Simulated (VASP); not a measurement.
Crystal: CoO.

```
CELL_PARAMETERS angstrom
0.00000 2.12416 2.12416
2.12416 0.00000 2.12416
2.12416 2.12416 0.00000
ATOMIC_POSITIONS crystal
Co 0.00000 0.00000 0.00000
O 0.50000 0.50000 0.50000
```

```yaml
Program: VASP 6.6.1
Task: relaxation of cell and atoms
Functional: PBEsol
Potentials_or_basis: VASP PAW PBE potentials, release 64 (Co, O)
Cutoff: 600 eV
k_mesh: 16 × 16 × 16
Occupations: gaussian, width 0.1 eV
Spin: collinear spin, ferromagnetic start
Starting_moments: "[2.74, 0.35] μB"
```

At the start: pressure -9.8 GPa; volume 9.58 Å³/atom.

Task: How do energy, volume and symmetry change on relaxing?

Result: Over 4 steps the energy falls by 19.1 meV/atom and the volume is 8.97 Å³/atom (-6.4 %); space group Fm-3m (No. 225, to 0.1 Å) before and after; moment 2.66 μB per cell.

The path:
```csv
step,energy change (eV),largest force (eV/Å),pressure (GPa),volume (Å³)
1,0.0000,0.0000,-9.81,19.17
2,-0.0339,0.0000,3.87,17.59
3,-0.0383,0.0000,-0.12,17.97
4,-0.0383,0.0000,0.07,17.95
```

Final structure:
```cif
data_structure
_symmetry_space_group_name_H-M 'P 1'
_symmetry_Int_Tables_number 1
_cell_length_a 2.9388
_cell_length_b 2.9388
_cell_length_c 2.9388
_cell_angle_alpha 60.000
_cell_angle_beta 60.000
_cell_angle_gamma 60.000
_cell_volume 17.95
loop_
_atom_site_label
_atom_site_type_symbol
_atom_site_fract_x
_atom_site_fract_y
_atom_site_fract_z
_atom_site_occupancy
Co1 Co 0.00000 0.00000 0.00000 1
O1 O 0.50000 0.50000 0.50000 1
```

Caveat: the PAW data sets were made with another functional, which shifts forces and pressure a little; a cell with one magnetic atom can't hold antiferromagnetic order, which such compounds often take.

The PBEsol cell relaxation behind this (2 atoms in its input) took 2.3 min on one MPI rank of Intel Xeon 8481C. The command was `mpirun -np 1 vasp_std > vasp.out`. The host was shared, so the time is rough.
